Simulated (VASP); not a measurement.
TaIr2PtAu3, 7 atoms in the cell. It takes space group P6/mmm (No. 191, hexagonal). The conventional cell has a = 5.433 Å, b = 5.433 Å, c = 4.879 Å, α = 90.00°, β = 90.00°, γ = 120.00°. Within 3.2 Å of Ta (site symmetry 6/mmm) lie 2 Pt at 2.44 Å and 6 Au at 2.72 Å. Ir (site symmetry -6m2) has 6 Au at 2.90 Å and 3 Ir at 3.14 Å and 3 Pt at 3.14 Å within 3.8 Å. Within 3.2 Å of Pt (site symmetry 6/mmm) lie 2 Ta at 2.44 Å and 6 Ir at 3.14 Å. Au (site symmetry mmm) has 2 Ta at 2.72 Å and 4 Au at 2.72 Å and 4 Ir at 2.90 Å and 4 Pt at 3.65 Å within 3.7 Å. The cell was generated, and may not be a known phase.

| Property | Result |
| --- | --- |
| Program | VASP 6.6.1 |
| Task | single point |
| Functional | PBE |
| Potentials or basis | VASP PAW PBE potentials, release 64 (Ta_pv, Ir, Pt, Au) |
| Cutoff | 500 eV |
| k mesh | 4 × 4 × 3 |
| Occupations | gaussian, width 0.2 eV |
| Spin | no spin polarisation |
| Dipole correction | no |
| Further INCAR settings | ALGO = Normal; EDIFF = 1e-06; NBANDS = 45 |

Potentials or basis: VASP PAW PBE potentials, release 64 (Ta_pv, Ir, Pt, Au).

Run with:

```sh
$ cat potpaw_PBE.64/Ta_pv/POTCAR potpaw_PBE.64/Ir/POTCAR potpaw_PBE.64/Pt/POTCAR potpaw_PBE.64/Au/POTCAR > POTCAR
$ mpirun -np 1 vasp_std > vasp.out
```

Hardware: 1 thread of Intel Xeon 8481C, on a shared host.

Question: Estimate the wall time of this run.

Answer: Wall time 54 s on 1 thread of Intel Xeon 8481C, on a shared host, peak memory 0.25 GiB. Counts: scf iterations 16, k points 8.
